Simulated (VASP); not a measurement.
# HfC: single point with PBEsol

Crystal: HfC.

```xyz
2
Lattice="0.0000 2.3250 2.2553 2.3250 0.0000 2.2553 2.3250 2.3250 0.0000" Properties=species:S:1:pos:R:3 pbc="T T T"
Hf    2.3250    2.3250    2.2553
C     0.0000    0.0000    0.0000
```

This cell differs from its parent crystal: zz strain of -3 %.

| Quantity | Value |
| --- | --- |
| Program | VASP 6.6.1 |
| Task | single point |
| Functional | PBEsol |
| Potentials or basis | VASP PAW PBE potentials, release 64 (Hf_pv, C) |
| Cutoff | 520 eV |
| k mesh | 15 × 15 × 15 |
| Occupations | fermi-dirac, width 0.05 eV |
| Spin | no spin polarisation |

* Pressure: 0.8 GPa
* Band gap on the k mesh: zero (bands 7 and 8 overlap by 1.79 eV)

Stress tensor (GPa, compression positive):
```
-3.92  0.00  0.00
 0.00 -3.92  0.00
 0.00  0.00 10.17
```

Levels at points of the mesh, in eV from the Fermi level:
| k point | band 4 | band 5 | band 6 | band 7 | band 8 | band 9 | band 10 | band 11 |
| --- | --- | --- | --- | --- | --- | --- | --- | --- |
| (0.00, 0.00, 0.00) | -12.43 | 1.00 | 1.00 | 1.18 | 1.26 | 1.26 | 1.59 | 3.26 |

Wall time 53 s on 1 thread of AMD EPYC 7R13 Processor (Zen 3), on a shared host, peak memory 0.19 GiB.

Caveat: the cell differs from its parent crystal (zz strain of -3 %); the stress differs along the axes, from -4 to 10 GPa; the PAW data sets were made with another functional, which shifts forces and pressure a little; spin-orbit coupling is left out, which moves the levels of the heavy elements.
